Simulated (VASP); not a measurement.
# Nb in VASP: notebook

Nb is run at these levels: PBEsol; tasks: single point.

Everything below comes from runs of VASP 6.6.1. Logs are shortened: lines on timing, memory, paths and dates and some standing lists are left out, and cuts for length are marked.

**1. The cell of the first run**

The structure is tetragonal, space group I4/mmm (No. 139). The conventional cell has a = 2.991 Å, b = 2.991 Å, c = 4.167 Å, α = 90.00°, β = 90.00°, γ = 90.00°. Within 3.9 Å of Nb (site symmetry 4/mmm) lie 12 Nb at 2.97 to 2.99 Å.

**2. Single point, PBEsol (strain +0.000 along x and y, -0.015 along z)**

Contents of INCAR:

```
PREC = Accurate
ENCUT = 500
EDIFF = 1E-6
ISMEAR = 0
SIGMA = 0.15
LREAL = False
LASPH = True
NELM = 120
ALGO = Normal
ISIF = 2
LWAVE = False
LCHARG = True
GGA = PS
LELF = True
LVHAR = True
NBANDS = 12
GGA_COMPAT = False
```

Contents of KPOINTS:

```
regular mesh
0
Gamma
  20 20 20
```

Contents of POSCAR:

```
Nb
1.0
    0.0000000000      2.1150000000      2.0832750000
    2.1150000000      0.0000000000      2.0832750000
    2.1150000000      2.1150000000      0.0000000000
Nb
1
Direct
    0.0000000000      0.0000000000      0.0000000000
```

Potentials or basis: VASP PAW PBE potentials, release 64 (Nb_sv).

The run is started by

```sh
$ cat potpaw_PBE.64/Nb_sv/POTCAR > POTCAR
$ mpirun -np 1 vasp_std > vasp.out
```

OUTCAR:

```text
PREC = Accurate
   ENCUT = 500
   EDIFF = 1E-6
   ISMEAR = 0
   LREAL = False
   LASPH = True
   NELM = 120
   ISIF = 2
   GGA = PS

 ion  position               nearest neighbor table
   1  0.000  0.000  0.000-

  LATTYP: Found a body centered tetragonal cell.
 ALAT       =     2.9910616844
 C/A-ratio  =     1.3930003589

  Lattice vectors:

 A1 = (   0.0000000000,  -2.1150000000,  -2.0832750000)
 A2 = (   0.0000000000,   2.1150000000,  -2.0832750000)
 A3 = (   2.1150000000,   0.0000000000,   2.0832750000)

Analysis of symmetry for initial positions (statically):
=====================================================================
 Subroutine PRICEL returns:
 Original cell was already a primitive cell.

 Routine SETGRP: Setting up the symmetry group for a
 body centered tetragonal supercell.

 Subroutine GETGRP returns: Found 16 space group operations
 (whereof 16 operations were pure point group operations)
 out of a pool of 16 trial point group operations.

The static configuration has the point symmetry D_4h.

Analysis of symmetry for dynamics (positions and initial velocities):
=====================================================================
 Subroutine PRICEL returns:
 Original cell was already a primitive cell.

 Routine SETGRP: Setting up the symmetry group for a
 body centered tetragonal supercell.

 Subroutine GETGRP returns: Found 16 space group operations
 (whereof 16 operations were pure point group operations)
 out of a pool of 16 trial point group operations.

The dynamic configuration has the point symmetry D_4h.

 Subroutine INISYM returns: Found 16 space group operations
 (whereof 16 operations are pure point group operations),
 and found     1 'primitive' translations

----------------------------------------------------------------------------------------

                                     Primitive cell

  volume of cell :      18.6379

  direct lattice vectors                    reciprocal lattice vectors
     0.000000000  2.115000000  2.083275000    -0.236406619  0.236406619  0.240006720
     2.115000000  0.000000000  2.083275000     0.236406619 -0.236406619  0.240006720
     2.115000000  2.115000000  0.000000000     0.236406619  0.236406619 -0.240006720

  length of vectors
     2.968713480  2.968713480  2.991061684     0.411557293  0.411557293  0.411557293

[... 83 lines left out ...]
   NFREE  =      0    steps in history (QN), initial steepest desc. (CG)
   ISIF   =      2    stress and relaxation
   ISYM   =      2    0-nonsym 1-usesym 2-fastsym
   POTIM  = 0.5000    time-step for ionic-motion
   TEBEG  =    0.0;   TEEND  =   0.0 temperature during run
   PSTRESS=    0.0 pullay stress
   NELECT =      13.0000    total number of electrons
   NUPDOWN=      -1.0000    fix difference up-down
   EMIN   =  10.00;   EMAX   =-10.00  energy-range for DOS
   EFERMI =   0.00;   METHOD = LEGACY
   ISMEAR =     0;   SIGMA  =   0.15  broadening in eV -4-tet -1-fermi 0-gaus
   EFERMI_NEDOS =   21; number of points for ismear=-14 and -15
   IALGO  =     38    algorithm
   IMIX   =      4    mixing-type and parameters
     AMIX     =   0.40;   BMIX     =  1.00
     AMIX_MAG =   1.60;   BMIX_MAG =  1.00
  volume/ion in A,a.u.               =      18.64       125.77
  Fermi-wavevector in a.u.,A,eV,Ry     =   1.451856  2.743610 28.679522  2.107885
  Thomas-Fermi vector in A             =   2.569305
   LORBIT       =      0    0 simple, 1 ext, 2 COOP (PROOUT), +10 PAW based schemes
   GGA     = PS    functional components
   LHFCALC =     F    Hartree Fock is set to
   AEXX    =    0.0000 exact exchange contribution
   IVDW    =     0    specifies the selected vdW correction
   LEPSILON=     F    determine dielectric tensor
   LRPA    =     F    only Hartree local field effects (RPA)
 non-spin polarized calculation
 Gauss-broadening in eV      SIGMA  =   0.15
  energy-cutoff  :      500.00
  volume of cell :       18.64
 maximum number of plane-waves:       503
 NGX is ok and might be reduce to    24

 number of electron      13.0000001 magnetization

 Free energy of the ion-electron system (eV)
  ---------------------------------------------------
  ext. energy  EPLUGINS =         0.00000000
  ---------------------------------------------------
  free energy    TOTEN  =       -10.60855138 eV

  energy without entropy =      -10.59175631  energy(sigma->0) =      -10.60015385

 E-fermi :  10.9326     XC(G=0): -12.4552

 val. band max:       10.9324261645   @ k =   0.5000  -0.0000   0.0000
 cond. band min:      10.9331276920   @ k =  -0.3000   0.1000   0.0000
 fundamental gap:      0.0007015275
 Fermi energy:        10.9326142066

 k-point     1 :       0.0000    0.0000    0.0000
  band No.  band energies     occupation
      1     -43.7537      2.00000
      2     -19.1477      2.00000
      3     -19.1477      2.00000
      4     -19.1475      2.00000
      5       4.6609      2.00000
      6      10.9727      0.70565
      7      10.9727      0.70565
      8      11.1483      0.04198
      9      13.5289      0.00000
     10      13.7621      0.00000
     11      22.7722      0.00000
     12      27.3871      0.00000
[... 331 lines left out ...]
 k-point    24 :      -0.3500    0.0500    0.0000
  band No.  band energies     occupation
      1     -43.5844      2.00000
      2     -20.1727      2.00000
      3     -19.3050      2.00000
      4     -19.2834      2.00000
      5       7.1366      2.00000
      6      10.9453      0.90458
      7      11.0099      0.46645
      8      11.1426      0.04768
      9      14.5473      0.00000
     10      15.2418      0.00000
     11      22.0702      0.00000
     12      24.5667      0.00000

 [... further k-points ...]

------------------------ aborting loop because EDIFF is reached ----------------------------------------

  FORCE on cell =-STRESS in cart. coord.  units (eV):
  Direction    XX          YY          ZZ          XY          YZ          ZX
  --------------------------------------------------------------------------------------
  -------------------------------------------------------------------------------------
  Total       -0.4135781     -0.4135781     -0.9140746      0.0000000      0.0000000      0.0000000
  in kB      -35.5525549    -35.5525549    -78.5768988      0.0000000      0.0000000      0.0000000
  external PRESSURE =     -49.8940029 kB  Pullay stress =       0.0000000 kB

 VOLUME and BASIS-vectors are now :
 -----------------------------------------------------------------------------
  energy-cutoff  :      500.00
  volume of cell :       18.64
      direct lattice vectors                 reciprocal lattice vectors
     0.000000000  2.115000000  2.083275000    -0.236406619  0.236406619  0.240006720
     2.115000000  0.000000000  2.083275000     0.236406619 -0.236406619  0.240006720
     2.115000000  2.115000000  0.000000000     0.236406619  0.236406619 -0.240006720

 POSITION                                       TOTAL-FORCE (eV/Angst)
 -----------------------------------------------------------------------------------
      0.00000      0.00000      0.00000         0.000000      0.000000      0.000000
 -----------------------------------------------------------------------------------
    total drift:                               -0.000000      0.000000      0.000000

  FREE ENERGIE OF THE ION-ELECTRON SYSTEM (eV)
  ---------------------------------------------------
  free  energy   TOTEN  =       -10.6085513770 eV

  energy  without entropy=      -10.5917563134  energy(sigma->0) =      -10.60015385
```

OSZICAR:

```text
N       E                     dE             d eps       ncg     rms          rms(c)
DAV:   1     0.112579543186E+03    0.11258E+03   -0.70829E+03 15456   0.104E+03
DAV:   2    -0.656267200592E+01   -0.11914E+03   -0.11497E+03 16544   0.380E+02
DAV:   3    -0.108660506091E+02   -0.43034E+01   -0.41074E+01 22232   0.628E+01
DAV:   4    -0.111399404030E+02   -0.27389E+00   -0.27184E+00 21364   0.145E+01
DAV:   5    -0.111523455553E+02   -0.12405E-01   -0.12399E-01 22856   0.245E+00    0.694E+00
DAV:   6    -0.106680664274E+02    0.48428E+00   -0.73135E-01 24564   0.104E+01    0.242E+00
DAV:   7    -0.106052730245E+02    0.62793E-01   -0.21607E-01 25368   0.553E+00    0.101E+00
DAV:   8    -0.106084978606E+02   -0.32248E-02   -0.13212E-02 18668   0.149E+00    0.509E-02
DAV:   9    -0.106085367524E+02   -0.38892E-04   -0.86875E-04 25752   0.316E-01    0.330E-02
DAV:  10    -0.106085522279E+02   -0.15476E-04   -0.14793E-05 18616   0.472E-02    0.136E-02
DAV:  11    -0.106085513770E+02    0.85095E-06   -0.80474E-06 20876   0.450E-02
   1 F= -.10608551E+02 E0= -.10600154E+02  d E =-.167951E-01
```

stdout:

```text
POSCAR found type information on POSCAR Nb
 POSCAR found :  1 types and       1 ions
 scaLAPACK will be used
 -----------------------------------------------------------------------------
|                                                                             |
|                                                                             |
|     You enforced a specific xc type in the INCAR file but a different       |
|     I HOPE YOU KNOW WHAT YOU ARE DOING!                                     |
|                                                                             |
 -----------------------------------------------------------------------------

 LDA part: xc-table for (Slater+PW92), standard interpolation
 POSCAR, INCAR and KPOINTS ok, starting setup
 FFT: planning ... GRIDC
 FFT: planning ... GRID_SOFT
 FFT: planning ... GRID
 WAVECAR not read
 entering main loop
```

Run time: 2 min. Hardware: 1 thread of Intel Xeon (Emerald Rapids), shared host; peak memory 0.25 GiB.

Results:

```yaml
Free_energy: -10.6086 eV
Pressure: -5.0 GPa
Band_gap_on_the_k_mesh: zero (an odd number of electrons rules out a gap without spin polarisation)
```

Levels at points of the mesh, in eV from the Fermi level:
```
           k point  band 2  band 3  band 4  band 5  band 6  band 7  band 8  band 9  band 10  band 11
(0.00, 0.00, 0.00)  -30.08  -30.08  -30.08   -6.27    0.04    0.04    0.22    2.60     2.83    11.84
(0.50, 0.00, 0.00)  -31.31  -30.25  -30.23   -3.88   -0.19    0.00    1.39    4.67     4.77    10.54
(0.50, 0.50, 0.00)  -31.23  -30.54  -30.54   -4.11   -3.38    3.79    4.68    5.30     5.30    11.14
(0.50, 0.00, 0.50)  -31.22  -30.52  -30.49   -4.11   -3.34    3.52    4.69    5.21     5.38    11.23
```

Caveat: the cell differs from its parent crystal (strain +0.000 along x and y, -0.015 along z); the cell stands under tension; the PAW data sets were made with another functional, which shifts forces and pressure a little.

**3. Single point, PBEsol (strain +0.000 along x and y, -0.030 along z)**

INCAR is that of step 2.

Contents of KPOINTS:

```
Automatic mesh
0
Gamma
  20 20 20
```

Contents of POSCAR:

```
Nb
1.0
    0.0000000000      2.1150000000      2.0515500000
    2.1150000000      0.0000000000      2.0515500000
    2.1150000000      2.1150000000      0.0000000000
Nb
1
Direct
    0.0000000000      0.0000000000      0.0000000000
```

Potentials or basis: VASP PAW PBE potentials, release 64 (Nb_sv).

The run is started by

```sh
$ cat potpaw_PBE.64/Nb_sv/POTCAR > POTCAR
$ mpirun -np 1 vasp_std > vasp.out
```

Wall time 94 s (1 thread of Intel Xeon 8481C, shared host); peak memory 0.25 GiB.

Results (log left out):

```yaml
Free_energy: -10.6227 eV
Pressure: -2.6 GPa
Band_gap_on_the_k_mesh: zero (an odd number of electrons rules out a gap without spin polarisation)
```

Stress tensor (GPa, compression positive):
```
 0.30  0.00  0.00
 0.00  0.30  0.00
 0.00  0.00 -8.43
```

Levels at points of the mesh, in eV from the Fermi level:
```
           k point  band 4  band 5  band 6  band 7  band 8  band 9
(0.00, 0.00, 0.00)  -30.03   -6.30   -0.02   -0.02    0.34    2.52
(0.50, 0.00, 0.00)  -30.17   -3.93   -0.30    0.10    1.45    4.70
(0.50, 0.50, 0.00)  -30.52   -4.20   -3.47    4.08    4.78    5.42
(0.50, 0.00, 0.50)  -30.42   -4.18   -3.40    3.53    4.78    5.23
```

Caveat: the cell differs from its parent crystal (strain +0.000 along x and y, -0.030 along z); the stress differs along the axes, from -8 to 0 GPa; the PAW data sets were made with another functional, which shifts forces and pressure a little.

**4. Single point, PBEsol (strain -0.030 along x and y, -0.030 along z)**

Contents of INCAR:

```
SYSTEM = Nb
ALGO = Normal
EDIFF = 1E-6
ENCUT = 500
GGA = PS
GGA_COMPAT = .False.
ISIF = 2
ISMEAR = 0
LASPH = .True.
LCHARG = .False.
LREAL = .False.
LWAVE = .False.
NBANDS = 12
NELM = 120
PREC = Accurate
SIGMA = 0.15
```

Contents of KPOINTS:

```
k-points
0
Gamma
  20 20 20
  0 0 0
```

Contents of POSCAR:

```
Nb
1.0
    0.0000000000      2.0515500000      2.0515500000
    2.0515500000      0.0000000000      2.0515500000
    2.0515500000      2.0515500000      0.0000000000
Nb
1
Direct
    0.0000000000      0.0000000000      0.0000000000
```

The run is started by

```sh
$ cat potpaw_PBE.64/Nb_sv/POTCAR > POTCAR
$ mpirun -np 1 vasp_std > vasp.out
```

Wall time 52 s (1 thread of Intel Xeon 8481C, shared host); peak memory 0.17 GiB.

Results (log left out):

* Free energy: -10.5908 eV
* Pressure: 8.9 GPa
* Band gap on the k mesh: zero (an odd number of electrons rules out a gap without spin polarisation)

Levels at points of the mesh, in eV from the Fermi level:
| k point | band 2 | band 3 | band 4 | band 5 | band 6 | band 7 | band 8 | band 9 | band 10 | band 11 |
| --- | --- | --- | --- | --- | --- | --- | --- | --- | --- | --- |
| (0.00, 0.00, 0.00) | -29.85 | -29.85 | -29.85 | -6.44 | 0.03 | 0.03 | 0.03 | 2.95 | 2.95 | 11.90 |
| (0.50, 0.00, 0.00) | -31.41 | -30.05 | -30.05 | -4.18 | -0.19 | -0.19 | 1.70 | 5.18 | 5.18 | 11.64 |
| (0.50, 0.50, 0.00) | -31.30 | -30.40 | -30.40 | -4.55 | -3.76 | 4.11 | 5.16 | 5.84 | 5.84 | 11.90 |

Caveat: the cell differs from its parent crystal (strain -0.030 along x and y, -0.030 along z); the cell stands under pressure; the PAW data sets were made with another functional, which shifts forces and pressure a little.

(Part 1 of 3 ends here.)
